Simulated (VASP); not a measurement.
Wanted: the native input for a VASP 6.6.1 run.

```yaml
Task: single point
Functional: PBE
Dispersion: D3(BJ)
Potentials_or_basis: VASP PAW PBE potentials, release 64 (O, H, C)
Cutoff: 520 eV
k_mesh: 1 × 1 × 1
Occupations: fermi-dirac, width 0.02 eV
Spin: no spin polarisation
Dipole_correction: no
Further_INCAR_settings: ALGO = Normal; EDIFF = 1e-06; NBANDS = 60
```

The structure of H20CO9 lies in POSCAR:

```
H20CO9
1.0
    6.7459970000      0.0000000000      0.0000000000
    0.0000000000      6.7459970000      0.0000000000
    0.0000000000      0.0000000000      6.7459970000
O H C
9 20 1
Direct
    0.3478507328      0.9545809167      0.7631192246
    0.7233178432      0.3945895618      0.5501188334
    0.0101838172      0.4507265568      1.0194193683
    0.5286246051      0.6550996094      0.2054848231
    0.1549659746      0.6806406822      0.3385563320
    0.7909134854      0.7709312649      0.8364664259
    0.7804035489      0.1429885012      0.0124666524
    0.9945601814     -0.0283427342      0.5503411875
    0.3853248082      0.2810110944      0.0928847137
    0.4383340224      1.0610588768      0.7693451391
    0.4257636047      0.8452716478      0.7195971181
    0.7287581065      0.5179812561      0.6212128467
    0.6832644604      0.4387787306      0.4182480366
    0.1390750693      0.3855323387      0.9908542800
   -0.0964275555      0.3471688469      0.9916251075
    0.3894309470      0.6996741920      0.2591314523
    0.5591167621      0.7488144451      0.0963386138
    0.0581085346      0.7916250185      0.3604063269
    0.1013045218      0.5873112603      0.2429440748
    0.8744741511      0.8359179525      0.7318265929
    0.8733475571      0.6772312528      0.9198195611
    0.6458200322      0.1955678308      0.0343166473
    0.7696564348      0.0042099040     -0.0334124074
    0.9438634497      0.1060925464      0.5375632394
    1.1253192078     -0.0153276084      0.6183518908
    0.3025942644      0.0236732984      0.2431664289
    0.4428996930      0.4172696786      0.1408390783
    0.4135193063      0.2003558555      0.3830123257
    0.1621998942      0.2698933901      0.3045361568
    0.3067300504      0.1918471058      0.2664987844
```

The input as run:

INCAR

```
PREC = Accurate ; ENCUT = 520
EDIFF = 1E-6 ; ISMEAR = -1
SIGMA = 0.02 ; LREAL = False
LASPH = True ; NELM = 120
ALGO = Normal ; ISIF = 2
LWAVE = False ; LCHARG = False
GGA = PE ; IVDW = 12
NBANDS = 60 ; GGA_COMPAT = False
```

KPOINTS

```
regular mesh
0
Gamma
  1 1 1
```

Potentials or basis: VASP PAW PBE potentials, release 64 (O, H, C).

Command:

```bash
$ cat potpaw_PBE.64/O/POTCAR potpaw_PBE.64/H/POTCAR potpaw_PBE.64/C/POTCAR > POTCAR
$ mpirun -np 1 vasp_gam > vasp.out
```

Results of the run:

The pressure is -1.2 GPa. The largest force is 2.210 eV/Å and the dispersion energy per atom is -0.034 eV.

Caveat: the k points lie up to 0.93 Å⁻¹ apart, too coarse for converged energies, forces and pressures.

Run time: 52 s on 1 thread of Intel(R) Xeon(R) Platinum 8259CL CPU @ 2.50GHz (Skylake/Cascade Lake), with other jobs on the host, peak memory 0.32 GiB.
